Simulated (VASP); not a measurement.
Input of a VASP 6.6.1 run:

The input INCAR:

```
PREC     = Accurate       # precision mode
ENCUT    = 520            # plane-wave cutoff, eV
EDIFF    = 1E-6           # SCF threshold, eV
ISMEAR   = 0              # smearing method
SIGMA    = 0.15           # smearing width, eV
LREAL    = False          # projectors in reciprocal space
LASPH    = True           # aspherical terms in the spheres
NELM     = 80             # most SCF steps
ALGO     = Normal         # electronic algorithm
ISIF     = 2              # what is computed and relaxed
LWAVE    = False          # write WAVECAR
LCHARG   = False          # write CHGCAR
GGA      = PS             # functional
NBANDS   = 21             # bands
```

File KPOINTS:

```
regular mesh
0
Gamma
  26 26 26
```

POSCAR

```
Ge
1.0
   -2.3483869039      2.3483869039      1.6636181024
    2.3483869039     -2.3483869039      1.6636181024
    2.3483869039      2.3483869039     -1.6636181024
Ge
2
Direct
    0.2500000000      0.7500000000      0.5000000000
    0.5000000000      0.5000000000      0.0000000000
```

Potentials or basis: VASP PAW PBE potentials, release 64 (Ge_d).

Launch:

```sh
$ cat potpaw_PBE.64/Ge_d/POTCAR > POTCAR
$ mpirun -np 1 vasp_std > vasp.out
```

(1) Estimate the pressure.

(2) Predict the band gap on the k mesh.

Results:

(1) 5.3 GPa.

(2) zero (bands 14 and 15 overlap by 5.89 eV).

Caveat: the stress differs along the axes, from -1 to 8 GPa; the PAW data sets were made with another functional, which shifts forces and pressure a little.

Run time: the PBEsol single point behind this (2 atoms in its input) took 8.1 min of wall time on one MPI rank of Intel Xeon 6975P-C. The host was shared with other jobs.
